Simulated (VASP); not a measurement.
# Sn3C (R3m) in VASP: a series of runs, part 2 of 2

VASP 6.6.1.

## Step 4: Single point, PBE

INCAR reads:

```
SYSTEM = Sn3C
ALGO = Normal ; EDIFF = 1E-6
ENCUT = 600 ; GGA = PE
GGA_COMPAT = .False. ; ISIF = 2
ISMEAR = -1 ; LASPH = .True.
LCHARG = .False. ; LREAL = .False.
LWAVE = .False. ; NBANDS = 31
NELM = 120 ; PREC = Accurate
SIGMA = 0.02
```

KPOINTS reads:

```
k-points
0
Gamma
  6 6 6
  0 0 0
```

POSCAR reads:

```
Sn3C
1.0
    1.9889269009      1.1483074816      7.2261631390
   -1.9889269009      1.1483074816      7.2261631390
    0.0000000000     -2.2966149632      7.2261631390
C Sn
1 3
Direct
    0.9993786088     -0.0006213912     -0.0006213912
    0.4934145481      0.4934145481      0.4934145481
    0.3594778857      0.3594778857      0.3594778857
    0.8977289575      0.8977289575      0.8977289575
```

Potentials or basis: VASP PAW PBE potentials, release 64 (C, Sn_d).

Launch:

```bash
> cat potpaw_PBE.64/C/POTCAR potpaw_PBE.64/Sn_d/POTCAR > POTCAR
> mpirun -np 1 vasp_std > vasp.out
```

OUTCAR:

```text
SYSTEM = Sn3C
   EDIFF = 1E-6
   ENCUT = 600
   GGA = PE
   ISIF = 2
   ISMEAR = -1
   LASPH = .True.
   LREAL = .False.
   NELM = 120
   PREC = Accurate

 ion  position               nearest neighbor table
   1  0.999  0.999  0.999-   4 2.20   3 2.37   3 2.37   3 2.37
   2  0.493  0.493  0.493-   4 2.76   4 2.76   4 2.76   3 2.90
   3  0.359  0.359  0.359-   1 2.37   1 2.37   1 2.37   2 2.90   4 3.61   4 3.61   4 3.61
   4  0.898  0.898  0.898-   1 2.20   2 2.76   2 2.76   2 2.76   3 3.61   3 3.61   3 3.61

  LATTYP: Found a trigonal (rhomboedric) cell.
 ALAT       =     7.5823396126
[... 1015 lines left out ...]
  --------------------------------------------------------------------------------------
  -------------------------------------------------------------------------------------
  Total        0.9388247      0.9388247      1.4442331     -0.0000000      0.0000000      0.0000000
  in kB       15.1900458     15.1900458     23.3674786     -0.0000000      0.0000000      0.0000000
  external PRESSURE =      17.9158567 kB  Pullay stress =       0.0000000 kB

 VOLUME and BASIS-vectors are now :
 -----------------------------------------------------------------------------
  energy-cutoff  :      600.00
  volume of cell :       99.02
      direct lattice vectors                 reciprocal lattice vectors
     1.988926901  1.148307482  7.226163139     0.251391843  0.145141148  0.046128675
    -1.988926901  1.148307482  7.226163139    -0.251391843  0.145141148  0.046128675
     0.000000000 -2.296614963  7.226163139     0.000000000 -0.290282297  0.046128675

 POSITION                                       TOTAL-FORCE (eV/Angst)
 -----------------------------------------------------------------------------------
      0.00000      0.00000     21.66502         0.000000     -0.000000      0.083560
      0.00000      0.00000     10.69648         0.000000     -0.000000     -0.185680
      0.00000      0.00000      7.79294         0.000000     -0.000000     -0.047245
      0.00000      0.00000     19.46141         0.000000      0.000000      0.149365
 -----------------------------------------------------------------------------------
    total drift:                               -0.000000     -0.000000      0.000173

  FREE ENERGIE OF THE ION-ELECTRON SYSTEM (eV)
  ---------------------------------------------------
  free  energy   TOTEN  =       -17.6354937896 eV

  energy  without entropy=      -17.6343140052  energy(sigma->0) =      -17.63490390
```

OSZICAR:

```text
N       E                     dE             d eps       ncg     rms          rms(c)
DAV:   1     0.458886740419E+03    0.45889E+03   -0.25281E+04  2033   0.246E+03
DAV:   2     0.451189428032E+02   -0.41377E+03   -0.40034E+03  1984   0.587E+02
DAV:   3    -0.158386656288E+02   -0.60958E+02   -0.59436E+02  2363   0.187E+02
DAV:   4    -0.191932761995E+02   -0.33546E+01   -0.33303E+01  2302   0.463E+01
DAV:   5    -0.192976080005E+02   -0.10433E+00   -0.10431E+00  2522   0.838E+00    0.740E+00
DAV:   6    -0.177745084242E+02    0.15231E+01   -0.76121E+00  3046   0.160E+01    0.394E+00
DAV:   7    -0.176488761905E+02    0.12563E+00   -0.12148E+00  2489   0.119E+01    0.206E+00
DAV:   8    -0.176382670454E+02    0.10609E-01   -0.30125E-01  2790   0.384E+00    0.593E-01
DAV:   9    -0.176344965714E+02    0.37705E-02   -0.32589E-02  2209   0.128E+00    0.228E-01
DAV:  10    -0.176353597542E+02   -0.86318E-03   -0.60960E-03  2556   0.554E-01    0.102E-01
DAV:  11    -0.176354695215E+02   -0.10977E-03   -0.56919E-04  2608   0.249E-01    0.277E-02
DAV:  12    -0.176354875402E+02   -0.18019E-04   -0.92432E-05  2516   0.130E-01    0.163E-02
DAV:  13    -0.176354925145E+02   -0.49743E-05   -0.16025E-05  2406   0.312E-02    0.588E-03
DAV:  14    -0.176354939246E+02   -0.14101E-05   -0.43939E-06  2073   0.294E-02    0.164E-03
DAV:  15    -0.176354937896E+02    0.13505E-06   -0.40047E-07  1251   0.751E-03
   1 F= -.17635494E+02 E0= -.17634904E+02  d E =-.117978E-02
```

stdout:

```text
POSCAR found type information on POSCAR C Sn
 POSCAR found :  2 types and       4 ions
 scaLAPACK will be used
 LDA part: xc-table for (Slater+PW92), standard interpolation
 POSCAR, INCAR and KPOINTS ok, starting setup
 FFT: planning ... GRIDC
 FFT: planning ... GRID_SOFT
 FFT: planning ... GRID
 WAVECAR not read
 entering main loop
```

Run time: 7.7 min. Hardware: 1 thread of Intel Xeon 8259CL, shared host; peak memory 0.56 GiB.

What came out:

* Free energy: -17.6355 eV
* Pressure: 1.8 GPa
* Largest force: 0.186 eV/Å
* Band gap on the k mesh: zero (bands 23 and 24 overlap by 1.88 eV)

Forces on the atoms (eV/Å):
```
C    0.000  0.000  0.084
Sn   0.000  0.000 -0.186
Sn   0.000  0.000 -0.047
Sn   0.000  0.000  0.149
```

Levels at points of the mesh, in eV from the Fermi level:
```csv
k point,band 19,band 20,band 21,band 22,band 23,band 24,band 25,band 26,band 27,band 28
"(0.00, 0.00, 0.00)",-2.24,-2.13,-2.13,-1.38,1.31,1.42,1.42,3.26,3.26,3.93
"(0.50, 0.00, 0.00)",-6.26,-4.00,-3.80,-3.26,-0.85,0.47,1.60,2.48,2.73,4.51
"(0.50, 0.50, 0.00)",-6.91,-3.46,-3.35,-1.81,-0.59,-0.54,-0.19,1.14,3.71,3.75
"(0.50, 0.50, 0.50)",-5.04,-2.10,-2.10,-1.06,1.14,1.14,2.27,3.73,3.74,3.74
```

Caveat: spin-orbit coupling is left out, which moves the levels of the heavy elements.

## Step 5: Single point, PBE

INCAR reads:

```
  ALGO = Normal
  EDIFF = 1E-6
  ENCUT = 600
  GGA = PE
  GGA_COMPAT = F
  ISIF = 2
  ISMEAR = -1
  LASPH = T
  LCHARG = F
  LREAL = F
  LWAVE = F
  NBANDS = 31
  NELM = 120
  PREC = Accurate
  SIGMA = 0.02
```

KPOINTS reads:

```
k-points
0
Gamma
  6 6 6
```

POSCAR is that of step 4.

Launch:

```bash
> cat potpaw_PBE.64/C/POTCAR potpaw_PBE.64/Sn_d/POTCAR > POTCAR
> mpirun -np 1 vasp_std > vasp.out
```

Wall time 7.8 min (1 thread of Intel Xeon 8259CL, shared host); peak memory 0.56 GiB.

The run converged. Its results:

```yaml
Free_energy: -17.6355 eV
Pressure: 1.8 GPa
Largest_force: 0.186 eV/Å
Band_gap_on_the_k_mesh: zero (bands 23 and 24 overlap by 1.88 eV)
```

Forces in eV/Å, atoms in the order of the input:
```
C    0.000  0.000  0.084
Sn   0.000  0.000 -0.186
Sn   0.000  0.000 -0.047
Sn   0.000  0.000  0.149
```

Stress tensor (GPa, compression positive):
```
1.52 0.00 0.00
0.00 1.52 0.00
0.00 0.00 2.34
```

Levels at points of the mesh, in eV from the Fermi level:
| k point | band 21 | band 22 | band 23 | band 24 | band 25 | band 26 |
| --- | --- | --- | --- | --- | --- | --- |
| (0.00, 0.00, 0.00) | -2.13 | -1.38 | 1.31 | 1.42 | 1.42 | 3.26 |
| (0.50, 0.00, 0.00) | -3.80 | -3.26 | -0.85 | 0.47 | 1.60 | 2.48 |
| (0.50, 0.50, 0.00) | -3.35 | -1.81 | -0.59 | -0.54 | -0.19 | 1.14 |
| (0.50, 0.50, 0.50) | -2.10 | -1.06 | 1.14 | 1.14 | 2.27 | 3.73 |

Caveat: spin-orbit coupling is left out, which moves the levels of the heavy elements.

## Step 6: Single point, PBE, non-collinear spin, zero start, spin-orbit coupling

INCAR reads:

```
ALGO = Normal ; EDIFF = 1E-6
ENCUT = 600 ; GGA = PE
GGA_COMPAT = F ; ISIF = 2
ISMEAR = -1 ; LASPH = T
LCHARG = F ; LORBIT = 11
LORBMOM = T ; LREAL = F
LSORBIT = T ; LWAVE = F
MAGMOM = 0 0 0 0 0 0 0 0 0 0 0 0 ; NBANDS = 60
NELM = 200 ; PREC = Accurate
SIGMA = 0.02
```

KPOINTS reads:

```
k-points
0
Gamma
  4 4 4
```

POSCAR is that of step 5.

Potentials or basis: VASP PAW PBE potentials, release 64 (C, Sn_d).

Launch:

```bash
> cat potpaw_PBE.64/C/POTCAR potpaw_PBE.64/Sn_d/POTCAR > POTCAR
> mpirun -np 1 vasp_ncl > vasp.out
```

Run time: 38 min. Hardware: 1 thread of Intel Xeon 8259CL, shared host; peak memory 1.5 GiB.

The run converged. Its results:

| Item | Value |
| --- | --- |
| Free energy | -17.6844 eV |
| Pressure | 2.0 GPa |
| Largest force | 0.474 eV/Å |
| Net moment | 0.00 μB per cell |
| Valence electrons inside the program's atomic spheres | C 2.21; Sn 12.39, 12.18, 12.42 |

Forces in eV/Å, atoms in the order of the input:
```
C    0.000  0.000  0.018
Sn   0.000  0.000 -0.432
Sn   0.000  0.000 -0.059
Sn   0.000  0.000  0.474
```

Stress tensor (GPa, compression positive):
```
1.76 0.00 0.00
0.00 1.76 0.00
0.00 0.00 2.62
```

Moments on the atoms (μB; x, y, z):
```
C   0.00 0.00 0.00
Sn  0.00 0.00 0.00
Sn  0.00 0.00 0.00
Sn  0.00 0.00 0.00
```

Caveat: the k points lie up to 0.46 Å⁻¹ apart.

## Step 7: Summary

| level | potentials or basis | spin | k mesh | gap on the mesh (eV) | pressure (GPa) | largest force (eV/Å) |
| --- | --- | --- | --- | --- | --- | --- |
| PBE | VASP PAW PBE potentials, release 64 (C, Sn_d) | off | 4 × 4 × 4 | none | 2.0 | 0.49 |
| LDA | VASP PAW LDA potentials, release 64 (C, Sn_d) | off | 4 × 4 × 4 | none | -2.5 | 0.41 |
| PBE | VASP PAW PBE potentials, release 64 (C, Sn_d) | off | 6 × 6 × 6 | none | 1.8 | 0.19 |
| PBE | VASP PAW PBE potentials, release 64 (C, Sn_d) | non-collinear, zero start, SOC | 4 × 4 × 4 | - | 2.0 | 0.47 |

Alike in all rows: task single point; cell as given; cutoff (eV) 600; smearing fermi-dirac 0.02 eV.

Caveats: some runs use coarse meshes; spin-orbit coupling is left out, which moves the levels of the heavy elements (at least some runs).

Total energies depend on the potentials used, so only differences within one code and one set of settings carry meaning.
